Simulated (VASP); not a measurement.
The system is GaO3.

```xyz
4
Lattice="3.4496 0.0000 0.0000 -1.7248 2.9874 0.0000 0.0000 0.0000 4.2539" Properties=species:S:1:pos:R:3 pbc="T T T"
Ga    0.0000    0.0000    2.1269
O     0.0000    0.0000    3.6669
O     0.0000    0.0000    0.5870
O     0.0000    1.9916    2.1269
```

The cell was generated, and may not be a known phase.

```yaml
Program: VASP 6.6.1
Task: relaxation of cell and atoms
Functional: PBE
Potentials_or_basis: VASP PAW PBE potentials, release 64 (Ga_d, O)
Cutoff: 600 eV
k_mesh: 7 × 7 × 5
Occupations: gaussian, width 0.2 eV
Spin: no spin polarisation
```

At the start: pressure 65.4 GPa; volume 10.96 Å³/atom.

Q: How do energy, volume and symmetry change on relaxing?

A: Over 13 steps the energy falls by 1178.2 meV/atom and the volume is 12.43 Å³/atom (+13.4 %); space group P-6m2 (No. 187, to 0.1 Å) before and after.

The path:
| step | energy change (eV) | largest force (eV/Å) | pressure (GPa) | volume (Å³) |
| --- | --- | --- | --- | --- |
| 1 | 0.0000 | 0.4822 | 65.41 | 43.84 |
| 2 | 0.5230 | 6.6167 | -32.62 | 72.82 |
| 3 | -4.0511 | 4.2904 | -12.88 | 56.22 |
| 4 | -4.1400 | 4.0338 | -10.26 | 55.01 |
| 5 | -4.1730 | 3.7055 | -6.57 | 53.65 |
| 6 | -3.1218 | 19.4339 | 20.58 | 51.23 |
| 7 | -4.4766 | 1.4606 | -2.11 | 52.67 |
| 8 | -4.4780 | 0.8817 | -2.76 | 52.75 |
| 9 | -4.7048 | 0.1574 | -1.98 | 50.66 |
| 10 | -4.7093 | 0.2899 | -1.63 | 50.35 |
| 11 | -4.6984 | 1.1909 | 2.01 | 49.40 |
| 12 | -4.7116 | 0.1243 | -0.59 | 50.06 |
| 13 | -4.7127 | 0.0038 | -0.12 | 49.73 |

Final structure:
```
Ga O
1.0
     3.24869    0.00000    0.00000
    -1.62434    2.81345    0.00000
     0.00000    0.00000    5.44137
Ga O
1 3
Direct
  0.00000 0.00000 0.50000
  0.00000 0.00000 0.88000
  0.00000 0.00000 0.12000
  0.33333 0.66667 0.50000
```

Caveat: the standard files for N, O and F lose accuracy on very short bonds; a cell axis changed by over 15 % at a fixed basis, so the end point is rough; an odd number of electrons without spin polarisation forces a metal; a magnetic or distorted state may lie lower.

Time and hardware: the PBE cell relaxation behind this (4 atoms in its input) took 4.3 min of wall time on one MPI rank of Intel Xeon 8481C. The command was `mpirun -np 1 vasp_std > vasp.out`. The host was shared with other jobs.
